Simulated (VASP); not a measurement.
Write the native input for VASP 6.6.1 that does the following.

```
Task                   : single point
Functional             : r2SCAN
Potentials or basis    : VASP PAW PBE potentials, release 64 (Cr_pv)
Cutoff                 : 520 eV
k mesh                 : 20 × 20 × 20
Occupations            : gaussian, width 0.1 eV
Spin                   : no spin polarisation
Dipole correction      : no
Further INCAR settings : ALGO = Normal; EDIFF = 1e-06; NBANDS = 12
```

Crystal: Cr.

```
CELL_PARAMETERS angstrom
-1.41460 1.41460 1.41460
1.41460 -1.41460 1.41460
1.41460 1.41460 -1.41460
ATOMIC_POSITIONS crystal
Cr 0.00000 0.00000 0.00000
```

The input as run:

POSCAR

```
Cr
1.0
   -1.4146043721      1.4146043721      1.4146043721
    1.4146043721     -1.4146043721      1.4146043721
    1.4146043721      1.4146043721     -1.4146043721
Cr
1
Direct
    0.0000000000      0.0000000000      0.0000000000
```

INCAR.step1

```
SYSTEM = Cr
ALGO = Normal
EDIFF = 1E-4
ENCUT = 520
GGA = PE
ISMEAR = 0
LASPH = .True.
LCHARG = .False.
LREAL = .False.
LWAVE = .True.
NBANDS = 12
NELM = 80
PREC = Accurate
SIGMA = 0.1
```

INCAR.step2

```
SYSTEM = Cr
ALGO = Normal
EDIFF = 1E-6
ENCUT = 520
ISIF = 2
ISMEAR = 0
ISTART = 1
LASPH = .True.
LCHARG = .False.
LMIXTAU = .True.
LREAL = .False.
LWAVE = .False.
METAGGA = R2SCAN
NBANDS = 12
NELM = 80
PREC = Accurate
SIGMA = 0.1
```

KPOINTS

```
k-points
0
Gamma
  20 20 20
  0 0 0
```

Potentials or basis: VASP PAW PBE potentials, release 64 (Cr_pv).

Launch:

```bash
$ cat potpaw_PBE.64/Cr_pv/POTCAR > POTCAR
$ cp INCAR.step1 INCAR
$ mpirun -np 1 vasp_std > vasp.out
$ cp INCAR.step2 INCAR
$ mpirun -np 1 vasp_std > vasp.out
```

It gave:

The pressure is 0.6 GPa. The band gap on the k mesh is zero (band 6 reaches 13.77 eV, above the bottom of band 7 at 10.21 eV).

Caveat: the PAW data sets were made with another functional, which shifts forces and pressure a little; the run has no spin polarisation.

Wall time 74 s on 1 thread of Intel Xeon 6975P-C, on a shared host, peak memory 0.15 GiB.
